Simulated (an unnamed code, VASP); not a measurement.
## HgPd in VASP and in the unnamed code

```xyz
2
Lattice="3.0096 0.0000 0.0000 0.0000 3.0096 0.0000 0.0000 0.0000 3.6672" Properties=species:S:1:pos:R:3 pbc="T T T"
Hg    0.0000    0.0000    0.0000
Pd    1.5048    1.5048    1.8336
```

Change from the starting cell: volume scaled by 0.98, crystal datasets.

Alike in both runs: task electric field gradients; functional PBEsol; k mesh 11 × 11 × 9; occupations fermi-dirac, width 0.05 eV; no spin polarisation.

|  | VASP | unnamed code |
| --- | --- | --- |
| version | VASP 6.6.1 | unnamed code |
| potentials or method | VASP PAW PBE potentials, release 64 (Hg, Pd), cutoff 520 eV | all-electron PAW with datasets made for the crystal, scalar-relativistic |

VASP gave:

* pressure (GPa): 4.3
* traceless stress, the component that is largest in VASP (GPa): 0.57
* size of Vzz on the site where it differs most (V/Å²): 83.5

Which values does the unnamed code return?

Pressure (GPa): 3.2; traceless stress, the component that is largest in VASP (GPa): 0.50; size of Vzz on the site where it differs most (V/Å²): 94.6.

VASP's potentials were made for PBE, not for PBEsol. The unnamed code ran all-electron here, and VASP with PAW potentials.

Spin-orbit coupling is off throughout.

Time and hardware:

- unnamed code: 13 s of wall time on 1 thread of an Intel Xeon Platinum 8488C (Sapphire Rapids), started by `dft run input.yaml --threads 1 --pin off --max-ram 3072MiB --backend cpu --events-out ev --progress --plain --runs-dir out`.

Each time is that of a single run on a host shared with other jobs, which can slow it. A time includes anything else that the run computed. The unnamed code was a development build. These times show the scale of the cost.
